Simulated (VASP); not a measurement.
Input of a VASP 6.6.1 run:

INCAR

```
PREC     = Accurate       # precision mode
ENCUT    = 520            # plane-wave cutoff, eV
EDIFF    = 1E-6           # SCF threshold, eV
ISMEAR   = 0              # smearing method
SIGMA    = 0.1            # smearing width, eV
LREAL    = False          # projectors in reciprocal space
LASPH    = True           # aspherical terms in the spheres
NELM     = 80             # most SCF steps
ALGO     = Fast           # electronic algorithm
ISIF     = 2              # what is computed and relaxed
LWAVE    = False          # write WAVECAR
LCHARG   = False          # write CHGCAR
GGA      = PE             # functional
NBANDS   = 36             # bands
```

File KPOINTS:

```
regular mesh
0
Gamma
  10 10 10
```

Contents of POSCAR:

```
RhPb3
1.0
    4.6677945073      0.0000000000      0.0000000000
    0.0000000000      4.6677945073      0.0000000000
    0.0000000000      0.0000000000      4.6677945073
Rh Pb
1 3
Direct
    0.0000000000      0.0000000000      0.0000000000
    0.0000000000      0.5000000000      0.5000000000
    0.5000000000      0.0000000000      0.5000000000
    0.5000000000      0.5000000000      0.0000000000
```

Potentials or basis: VASP PAW PBE potentials, release 64 (Rh_pv, Pb_d).

Launch:

```console
$ cat potpaw_PBE.64/Rh_pv/POTCAR potpaw_PBE.64/Pb_d/POTCAR > POTCAR
$ mpirun -np 1 vasp_std > vasp.out
```

Estimate the pressure.

0.0 GPa.

Predict the band gap on the k mesh.

zero (an odd number of electrons rules out a gap without spin polarisation).

Caveat: spin-orbit coupling is left out, which moves the levels of the heavy elements.

Run time: the PBE single point behind this (4 atoms in its input) took 4.6 min (wall time) on one MPI rank of Intel Xeon Platinum 8259CL (Skylake/Cascade Lake). The host was shared with other jobs.
